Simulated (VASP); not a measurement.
# BiB2Ir3 in VASP: a series of runs

The runs below take BiB2Ir3 through single point, with PBE.

Everything below comes from runs of VASP 6.6.1. Logs are shortened: lines on timing, memory, paths and dates and some standing lists are left out, and cuts for length are marked.

### Step 1. The cell of the first run

The typed cell holds 6 atoms: a = 5.483 Å, b = 5.483 Å, c = 3.045 Å, α = 90.00°, β = 90.00°, γ = 60.00°.

### Step 2. Single point, PBE

Contents of INCAR:

```
SYSTEM = BiB2Ir3
PREC = Accurate
ENCUT = 500
EDIFF = 1E-6
ISMEAR = -1
SIGMA = 0.1
LREAL = .False.
LASPH = .True.
NELM = 120
ALGO = Normal
ISIF = 2
LWAVE = .False.
LCHARG = .False.
GGA = PE
NBANDS = 33
GGA_COMPAT = .False.
```

Contents of KPOINTS:

```
Automatic mesh
0
Gamma
  4 4 6
  0 0 0
```

Contents of POSCAR:

```
BiB2Ir3
1.0
    2.7412720000      4.7480220000      0.0000000000
   -2.7412720000      4.7480220000      0.0000000000
    0.0000000000      0.0000000000      3.0451960000
Ir B Bi
3 2 1
Direct
    0.5000000000      0.5000000000      0.5000000000
    0.5000000000      0.0000000000      0.5000000000
    0.0000000000      0.5000000000      0.5000000000
    0.3333000000      0.3334000000      0.0000000000
    0.6666000000      0.6667000000      0.0000000000
    0.0000000000      0.0000000000      0.0000000000
```

Potentials or basis: VASP PAW PBE potentials, release 64 (Ir, B, Bi_d).

Run with:

```bash
$ cat potpaw_PBE.64/Ir/POTCAR potpaw_PBE.64/B/POTCAR potpaw_PBE.64/Bi_d/POTCAR > POTCAR
$ mpirun -np 1 vasp_std > vasp.out
```

OUTCAR:

```text
SYSTEM = BiB2Ir3
   PREC = Accurate
   ENCUT = 500
   EDIFF = 1E-6
   ISMEAR = -1
   LREAL = .False.
   LASPH = .True.
   NELM = 120
   ISIF = 2
   GGA = PE

 ion  position               nearest neighbor table
   1  0.500  0.500  0.500-   4 2.20   5 2.20   4 2.20   5 2.20   2 2.74   3 2.74   2 2.74   3 2.74
                             6 3.14   6 3.14   6 3.14   6 3.14
   2  0.500  0.000  0.500-   5 2.20   5 2.20   4 2.20   4 2.20   1 2.74   1 2.74   3 2.74   3 2.74
                             6 3.14   6 3.14   6 3.14   6 3.14
   3  0.000  0.500  0.500-   4 2.20   4 2.20   5 2.20   5 2.20   1 2.74   1 2.74   2 2.74   2 2.74
                             6 3.14   6 3.14   6 3.14   6 3.14
   4  0.333  0.333  0.000-   1 2.20   1 2.20   3 2.20   3 2.20   2 2.20   2 2.20
   5  0.667  0.667  0.000-   1 2.20   1 2.20   2 2.20   2 2.20   3 2.20   3 2.20
   6  0.000  0.000  0.000-   2 3.14   3 3.14   2 3.14   3 3.14   3 3.14   3 3.14   2 3.14   2 3.14
                             1 3.14   1 3.14   1 3.14   1 3.14

  LATTYP: Found a hexagonal cell.
 ALAT       =     5.4825436697
 C/A-ratio  =     0.5554348827

  Lattice vectors:

 A1 = (   2.7412720000,  -4.7480220000,   0.0000000000)
 A2 = (   2.7412720000,   4.7480220000,   0.0000000000)
 A3 = (   0.0000000000,   0.0000000000,   3.0451960000)

Analysis of symmetry for initial positions (statically):
=====================================================================
 Subroutine PRICEL returns:
 Original cell was already a primitive cell.

 Routine SETGRP: Setting up the symmetry group for a
 hexagonal supercell.

 Subroutine GETGRP returns: Found  4 space group operations
 (whereof  4 operations were pure point group operations)
 out of a pool of 24 trial point group operations.

The static configuration has the point symmetry C_2v.

Analysis of symmetry for dynamics (positions and initial velocities):
=====================================================================
 Subroutine PRICEL returns:
 Original cell was already a primitive cell.

 Routine SETGRP: Setting up the symmetry group for a
 hexagonal supercell.

 Subroutine GETGRP returns: Found  4 space group operations
 (whereof  4 operations were pure point group operations)
 out of a pool of 24 trial point group operations.

The dynamic configuration has the point symmetry C_2v.

 Subroutine INISYM returns: Found  4 space group operations
 (whereof  4 operations are pure point group operations),
 and found     1 'primitive' translations

----------------------------------------------------------------------------------------

                                     Primitive cell

  volume of cell :      79.2702

  direct lattice vectors                    reciprocal lattice vectors
     2.741272000  4.748022000  0.000000000     0.182397077  0.105307010  0.000000000
    -2.741272000  4.748022000  0.000000000    -0.182397077  0.105307010  0.000000000
     0.000000000  0.000000000  3.045196000     0.000000000  0.000000000  0.328386087

  length of vectors
     5.482543670  5.482543670  3.045196000     0.210614007  0.210614007  0.328386087

  position of ions in fractional coordinates (direct lattice)
     0.500000000  0.500000000  0.500000000
     0.500000000  0.000000000  0.500000000
     0.000000000  0.500000000  0.500000000
     0.333300000  0.333400000  0.000000000
     0.666600000  0.666700000  0.000000000
     0.000000000  0.000000000  0.000000000

  ion indices of the primitive-cell ions
   primitive index   ion index
                 1           1
                 2           2
                 3           3
                 4           4
                 5           5
                 6           6

----------------------------------------------------------------------------------------

 KPOINTS: Automatic mesh

Automatic generation of k-mesh.
 Grid dimensions read from file:
 generate k-points for:    4    4    6

 Generating k-lattice:

  Cartesian coordinates                     Fractional coordinates (reciprocal lattice)
     0.045599269  0.026326752  0.000000000     0.250000000  0.000000000  0.000000000
    -0.045599269  0.026326752  0.000000000     0.000000000  0.250000000  0.000000000
     0.000000000  0.000000000  0.054731015     0.000000000  0.000000000  0.166666667

  Length of vectors
     0.052653502  0.052653502  0.054731015

  Shift w.r.t. Gamma in fractional coordinates (k-lattice)
     0.000000000  0.000000000  0.000000000

 Subroutine IBZKPT returns following result:
 ===========================================

 Found     28 irreducible k-points:

 Following reciprocal coordinates:
            Coordinates               Weight
  0.000000  0.000000  0.000000      1.000000
  0.250000  0.000000  0.000000      4.000000
  0.250000  0.250000  0.000000      2.000000
  0.500000  0.000000  0.000000      2.000000
  0.500000  0.500000  0.000000      1.000000
  0.500000  0.250000  0.000000      4.000000
[... 16 lines left out ...]
  0.250000  0.000000  0.500000      4.000000
  0.250000  0.250000  0.500000      2.000000
 [... further k-points ...]
   k-points           NKPTS =     28   k-points in BZ     NKDIM =     28   number of bands    NBANDS=     33
   number of dos      NEDOS =    301   number of ions     NIONS =      6
   total plane-waves  NPLWV =  38400
   dimension x,y,z NGX =    40 NGY =   40 NGZ =   24
   dimension x,y,z NGXF=    80 NGYF=   80 NGZF=   48
   ions per type =               3   2   1
   NGX,Y,Z   is equivalent  to a cutoff of  12.13, 12.13, 13.10 a.u.
   NGXF,Y,Z  is equivalent  to a cutoff of  24.26, 24.26, 26.20 a.u.
 SYSTEM =  BiB2Ir3
   PREC   = accura    normal or accurate (medium, high low for compatibility)
   ISTART =      0    job   : 0-new  1-cont  2-samecut
   ICHARG =      2    charge: 1-file 2-atom 10-const
   ISPIN  =      1    spin polarized calculation?
   LNONCOLLINEAR =      F non collinear calculations
   LSORBIT =      F    spin-orbit coupling
   LASPH  =      T    aspherical Exc in radial PAW
   ENCUT  =  500.0 eV  36.75 Ry    6.06 a.u.  10.00 10.00  5.55*2*pi/ulx,y,z
   NELM   =    120;   NELMIN=  2; NELMDL= -5     # of ELM steps
   EDIFF  = 0.1E-05   stopping-criterion for ELM
   LREAL  =      F    real-space projection
   EDIFFG = 0.1E-04   stopping-criterion for IOM
   NSW    =      0    number of steps for IOM
   IBRION =     -1    ionic relax: 0-MD 1-quasi-New 2-CG
   NFREE  =      0    steps in history (QN), initial steepest desc. (CG)
   ISIF   =      2    stress and relaxation
   ISYM   =      2    0-nonsym 1-usesym 2-fastsym
   POTIM  = 0.5000    time-step for ionic-motion
   TEBEG  =    0.0;   TEEND  =   0.0 temperature during run
   PSTRESS=    0.0 pullay stress
   NELECT =      48.0000    total number of electrons
   NUPDOWN=      -1.0000    fix difference up-down
   EMIN   =  10.00;   EMAX   =-10.00  energy-range for DOS
   EFERMI =   0.00;   METHOD = LEGACY
   ISMEAR =    -1;   SIGMA  =   0.10  broadening in eV -4-tet -1-fermi 0-gaus
   EFERMI_NEDOS =   21; number of points for ismear=-14 and -15
   IALGO  =     38    algorithm
   IMIX   =      4    mixing-type and parameters
     AMIX     =   0.40;   BMIX     =  1.00
     AMIX_MAG =   1.60;   BMIX_MAG =  1.00
  volume/ion in A,a.u.               =      13.21        89.16
  Fermi-wavevector in a.u.,A,eV,Ry     =   1.385007  2.617283 26.099288  1.918244
  Thomas-Fermi vector in A             =   2.509457
   LORBIT       =      0    0 simple, 1 ext, 2 COOP (PROOUT), +10 PAW based schemes
   GGA     = PE    functional components
   LHFCALC =     F    Hartree Fock is set to
   AEXX    =    0.0000 exact exchange contribution
   IVDW    =     0    specifies the selected vdW correction
   LEPSILON=     F    determine dielectric tensor
   LRPA    =     F    only Hartree local field effects (RPA)
 non-spin polarized calculation
  energy-cutoff  :      500.00
  volume of cell :       79.27
 maximum number of plane-waves:      2032
   NGX = 19   NGY = 19   NGZ = 11

 number of electron      48.0000010 magnetization

 Free energy of the ion-electron system (eV)
  ---------------------------------------------------
  ext. energy  EPLUGINS =         0.00000000
  ---------------------------------------------------
  free energy    TOTEN  =       -43.73564323 eV

  energy without entropy =      -43.67072798  energy(sigma->0) =      -43.70318560

 E-fermi :  10.1419     XC(G=0): -13.0148

 val. band max:       10.1090236128   @ k =   0.5000   0.5000   0.5000
 cond. band min:      10.1960353816   @ k =   0.0000   0.0000   0.1667
 fundamental gap:      0.0870117689
 Fermi energy:        10.1419159151

 k-point     1 :       0.0000    0.0000    0.0000
  band No.  band energies     occupation
      1     -13.2653      2.00000
      2     -12.9873      2.00000
      3     -12.9873      2.00000
      4     -12.8611      2.00000
      5     -12.8610      2.00000
      6      -3.8670      2.00000
[... 25 lines left out ...]
     32      19.9551      0.00000
     33      20.7597      0.00000

 k-point     2 :       0.2500    0.0000    0.0000
  band No.  band energies     occupation
      1     -13.2647      2.00000
      2     -12.9858      2.00000
      3     -12.9833      2.00000
      4     -12.8606      2.00000
      5     -12.8598      2.00000
      6      -3.4841      2.00000
[... 25 lines left out ...]
     32      19.2773      0.00000
     33      19.4720      0.00000

 k-point     3 :       0.2500    0.2500    0.0000
  band No.  band energies     occupation
      1     -13.2647      2.00000
      2     -12.9858      2.00000
      3     -12.9833      2.00000
      4     -12.8606      2.00000
      5     -12.8598      2.00000
      6      -3.4841      2.00000
[... 25 lines left out ...]
     32      19.2758      0.00000
     33      19.4629      0.00000

 k-point     4 :       0.5000    0.0000    0.0000
  band No.  band energies     occupation
      1     -13.2641      2.00000
      2     -12.9843      2.00000
      3     -12.9793      2.00000
      4     -12.8601      2.00000
      5     -12.8585      2.00000
      6      -2.8816      2.00000
[... 25 lines left out ...]
     32      16.5005      0.00000
     33      17.8125      0.00000

 k-point     5 :       0.5000    0.5000    0.0000
  band No.  band energies     occupation
      1     -13.2641      2.00000
      2     -12.9843      2.00000
      3     -12.9793      2.00000
      4     -12.8602      2.00000
      5     -12.8585      2.00000
      6      -2.8817      2.00000
[... 604 lines left out ...]
 k-point    22 :       0.0000    0.0000    0.5000
  band No.  band energies     occupation
      1     -13.0481      2.00000
      2     -13.0481      2.00000
      3     -12.9587      2.00000
      4     -12.9587      2.00000
      5     -12.7348      2.00000
      6      -0.3197      2.00000
[... 25 lines left out ...]
     32      16.6650      0.00000
     33      16.6654      0.00000

 k-point    23 :       0.2500    0.0000    0.5000
  band No.  band energies     occupation
      1     -13.0535      2.00000
      2     -13.0500      2.00000
      3     -12.9604      2.00000
      4     -12.9598      2.00000
      5     -12.7352      2.00000
      6      -0.3317      2.00000
[... 25 lines left out ...]
     32      17.0655      0.00000
     33      17.5816      0.00000

 k-point    24 :       0.2500    0.2500    0.5000
  band No.  band energies     occupation
      1     -13.0534      2.00000
      2     -13.0500      2.00000
      3     -12.9604      2.00000
      4     -12.9598      2.00000
      5     -12.7352      2.00000
      6      -0.3318      2.00000
[... 25 lines left out ...]
     32      17.0660      0.00000
     33      17.5819      0.00000

 [... further k-points ...]

------------------------ aborting loop because EDIFF is reached ----------------------------------------

  FORCE on cell =-STRESS in cart. coord.  units (eV):
  Direction    XX          YY          ZZ          XY          YZ          ZX
  --------------------------------------------------------------------------------------
  -------------------------------------------------------------------------------------
  Total       10.2550152     10.2570555      1.9790529      0.0000000      0.0000000      0.0000000
  in kB      207.2701652    207.3114012     39.9998060      0.0000000      0.0000000      0.0000000
  external PRESSURE =     151.5271241 kB  Pullay stress =       0.0000000 kB

 VOLUME and BASIS-vectors are now :
 -----------------------------------------------------------------------------
  energy-cutoff  :      500.00
  volume of cell :       79.27
      direct lattice vectors                 reciprocal lattice vectors
     2.741272000  4.748022000  0.000000000     0.182397077  0.105307010  0.000000000
    -2.741272000  4.748022000  0.000000000    -0.182397077  0.105307010  0.000000000
     0.000000000  0.000000000  3.045196000     0.000000000  0.000000000  0.328386087

 POSITION                                       TOTAL-FORCE (eV/Angst)
 -----------------------------------------------------------------------------------
      0.00000      4.74802      1.52260         0.000615      0.000000      0.000000
      1.37064      2.37401      1.52260        -0.001320      0.001117      0.000000
     -1.37064      2.37401      1.52260        -0.001320     -0.001117      0.000000
     -0.00027      3.16551      0.00000         0.001270     -0.002089      0.000000
     -0.00027      6.33054      0.00000         0.001270      0.002089      0.000000
      0.00000      0.00000      0.00000        -0.000514      0.000000      0.000000
 -----------------------------------------------------------------------------------
    total drift:                                0.000001      0.000000     -0.000000

  FREE ENERGIE OF THE ION-ELECTRON SYSTEM (eV)
  ---------------------------------------------------
  free  energy   TOTEN  =       -43.7356432253 eV

  energy  without entropy=      -43.6707279775  energy(sigma->0) =      -43.70318560
```

Wall time 69 s (1 thread of Intel Xeon 8481C, shared host); peak memory 0.22 GiB.

Results:

```yaml
Free_energy: -43.7356 eV
Pressure: 15.2 GPa
Band_gap_on_the_k_mesh: zero (bands 24 and 25 overlap by 0.72 eV)
```

Forces in eV/Å, atoms in the order of the input:
```
Ir   0.001  0.000  0.000
Ir  -0.001  0.001  0.000
Ir  -0.001 -0.001  0.000
B    0.001 -0.002  0.000
B    0.001  0.002  0.000
Bi  -0.001  0.000  0.000
```

Caveat: the stress differs along the axes, from 4 to 21 GPa; spin-orbit coupling is left out, which moves the levels of the heavy elements.

### Step 3. Single point, PBE

Contents of INCAR:

```
SYSTEM = BiB2Ir3
PREC     = Accurate       ! precision mode
ENCUT    = 500            ! plane-wave cutoff, eV
EDIFF    = 1E-6           ! SCF threshold, eV
ISMEAR   = 0              ! smearing method
SIGMA    = 0.001          ! smearing width, eV
LREAL    = .FALSE.        ! projectors in reciprocal space
LASPH    = .TRUE.         ! aspherical terms in the spheres
NELM     = 120            ! most SCF steps
ALGO     = Normal         ! electronic algorithm
ISIF     = 2              ! what is computed and relaxed
LWAVE    = .FALSE.        ! write WAVECAR
LCHARG   = .FALSE.        ! write CHGCAR
GGA      = PE             ! functional
NBANDS   = 33             ! bands
GGA_COMPAT= .FALSE.
```

Contents of KPOINTS:

```
Automatic mesh
0
G
  4 4 6
  0 0 0
```

POSCAR is that of step 2.

Potentials or basis: VASP PAW PBE potentials, release 64 (Ir, B, Bi_d).

Run with:

```bash
$ cat potpaw_PBE.64/Ir/POTCAR potpaw_PBE.64/B/POTCAR potpaw_PBE.64/Bi_d/POTCAR > POTCAR
$ mpirun -np 1 vasp_std > vasp.out
```

Wall time 2.5 min (1 thread of Intel Xeon 8481C, shared host); peak memory 0.23 GiB.

The run converged. Its results:

- Free energy: -43.6989 eV
- Pressure: 14.6 GPa
- Largest force: 0.003 eV/Å
- Band gap on the k mesh: zero (bands 24 and 25 overlap by 0.74 eV)

Forces on the atoms (eV/Å):
```
Ir   0.001  0.000  0.000
Ir  -0.001  0.001  0.000
Ir  -0.001 -0.001  0.000
B    0.001 -0.003  0.000
B    0.001  0.003  0.000
Bi  -0.001  0.000  0.000
```

Stress tensor (GPa, compression positive):
```
21.46  0.00  0.00
 0.00 21.47  0.00
 0.00  0.00  0.96
```

Levels at points of the mesh, in eV from the Fermi level:
| k point | band 21 | band 22 | band 23 | band 24 | band 25 | band 26 | band 27 | band 28 |
| --- | --- | --- | --- | --- | --- | --- | --- | --- |
| (0.00, 0.00, 0.00) | -1.30 | -0.81 | -0.81 | -0.48 | 0.74 | 1.40 | 2.58 | 2.58 |
| (0.50, 0.00, 0.00) | -1.72 | -1.54 | -0.67 | -0.64 | 1.23 | 2.17 | 2.64 | 3.85 |
| (0.50, 0.50, 0.00) | -1.72 | -1.54 | -0.67 | -0.64 | 1.23 | 2.17 | 2.64 | 3.85 |
| (0.00, 0.00, 0.50) | -1.09 | -1.09 | -0.55 | 0.45 | 0.45 | 1.47 | 1.74 | 2.88 |
| (0.50, 0.00, 0.50) | -1.06 | -0.77 | -0.49 | -0.11 | 0.04 | 0.47 | 0.50 | 2.14 |
| (0.50, 0.50, 0.50) | -1.06 | -0.77 | -0.49 | -0.11 | 0.04 | 0.47 | 0.50 | 2.14 |

Caveat: the stress differs along the axes, from 1 to 21 GPa; spin-orbit coupling is left out, which moves the levels of the heavy elements.

The gap in the log of VASP goes by the Fermi energy; the results here count the filled bands.